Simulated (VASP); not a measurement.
**GaSi16 (a cell with a defect): single point with LDA**

System: GaSi16 (a cell with a defect).

```
Si Ga
1.0
     0.00000    5.43000    5.43000
     5.43000    0.00000    5.43000
     5.43000    5.43000    0.00000
Si Ga
16 1
Direct
  0.01785 0.01777 0.94689
  0.11484 0.11482 0.11764
  0.99911 0.99905 0.48991
  0.14280 0.14273 0.57198
  0.97218 0.51015 0.00761
  0.11475 0.65301 0.11766
  0.99911 0.51218 0.48991
  0.11291 0.62600 0.63532
  0.51021 0.97210 0.00760
  0.65309 0.11470 0.11766
  0.51225 0.99905 0.48991
  0.62606 0.11285 0.63532
  0.51035 0.51033 0.00756
  0.60737 0.60729 0.17836
  0.48238 0.48232 0.55326
  0.62608 0.62602 0.63532
  0.31269 0.31257 0.06264
```

```json
{"Program": "VASP 6.6.1", "Task": "single point", "Functional": "LDA", "Potentials or basis": "VASP PAW LDA potentials, release 64 (Si, Ga_d)", "Cutoff": "520 eV", "k mesh": "2 × 2 × 2", "Occupations": "fermi-dirac, width 0.05 eV", "Spin": "collinear spin, zero start", "Starting moments": "[0.0, 0.0, 0.0, 0.0, 0.0, 0.0, 0.0, 0.0, 0.0, 0.0, 0.0, 0.0, 0.0, 0.0, 0.0, 0.0, 0.0] μB", "Dipole correction": "no", "Further INCAR settings": "LREAL = Auto; ALGO = Normal; EDIFF = 1e-07; NBANDS = 56"}
```

The pressure is 2.1 GPa, the largest force is 0.040 eV/Å and the net moment is 0.00 μB per cell. The valence electrons inside the program's atomic spheres are Si 1.73, 1.69, 1.71 (each value once); Ga 11.96.

Forces on the atoms (eV/Å):
```
Si  -0.007 -0.007  0.007
Si  -0.014 -0.014  0.018
Si   0.019  0.019 -0.030
Si  -0.012 -0.012  0.013
Si   0.015  0.015 -0.012
Si  -0.019 -0.013  0.015
Si   0.029  0.018 -0.019
Si  -0.018 -0.026  0.018
Si   0.015  0.016 -0.012
Si  -0.013 -0.019  0.015
Si   0.018  0.029 -0.019
Si  -0.026 -0.018  0.018
Si   0.015  0.015 -0.016
Si   0.007  0.007 -0.008
Si   0.011  0.011 -0.012
Si  -0.019 -0.019  0.027
Ga  -0.001 -0.002 -0.003
```

Stress tensor (GPa, compression positive):
```
 2.10 -0.77  0.77
-0.77  2.10  0.77
 0.77  0.77  2.10
```

Levels at points of the mesh, in eV from the Fermi level:
Spin up:
```csv
k point,band 35,band 36,band 37,band 38,band 39,band 40,band 41,band 42
"(0.00, 0.00, 0.00)",-1.38,-0.96,-0.47,-0.41,-0.41,0.01,0.01,0.21
"(0.50, 0.00, 0.00)",-1.35,-1.29,-1.23,-0.29,-0.03,0.47,0.83,0.89
"(0.00, 0.50, 0.00)",-1.35,-1.29,-1.23,-0.29,-0.03,0.47,0.83,0.89
"(0.00, 0.00, 0.50)",-1.21,-1.12,-1.12,-0.96,0.26,0.61,0.61,1.20
"(0.50, 0.50, 0.50)",-1.35,-1.29,-1.23,-0.29,-0.03,0.47,0.83,0.89
"(0.50, 0.50, 0.00)",-1.85,-1.74,-1.67,-0.11,0.09,0.96,1.52,1.55
"(0.00, 0.50, 0.50)",-1.85,-1.74,-1.67,-0.11,0.09,0.96,1.52,1.55
"(0.50, 0.00, 0.50)",-1.85,-1.74,-1.67,-0.11,0.09,0.96,1.52,1.55
```
Spin down:
```tsv
k point	band 35	band 36	band 37	band 38	band 39	band 40	band 41	band 42
(0.00, 0.00, 0.00)	-1.38	-0.96	-0.47	-0.41	-0.41	0.01	0.01	0.21
(0.50, 0.00, 0.00)	-1.35	-1.29	-1.23	-0.29	-0.03	0.47	0.83	0.89
(0.00, 0.50, 0.00)	-1.35	-1.29	-1.23	-0.29	-0.03	0.47	0.83	0.89
(0.00, 0.00, 0.50)	-1.21	-1.12	-1.12	-0.96	0.26	0.61	0.61	1.20
(0.50, 0.50, 0.50)	-1.35	-1.29	-1.23	-0.29	-0.03	0.47	0.83	0.89
(0.50, 0.50, 0.00)	-1.85	-1.74	-1.67	-0.11	0.09	0.96	1.52	1.55
(0.00, 0.50, 0.50)	-1.85	-1.74	-1.67	-0.11	0.09	0.96	1.52	1.55
(0.50, 0.00, 0.50)	-1.85	-1.74	-1.67	-0.11	0.09	0.96	1.52	1.55
```

Wall time 6.4 min on 1 thread of AMD EPYC 9R14 (Zen 4) (shared host), peak memory 0.47 GiB.

Caveat: the k points lie up to 0.50 Å⁻¹ apart; no moment was typed at the start, so none could form.
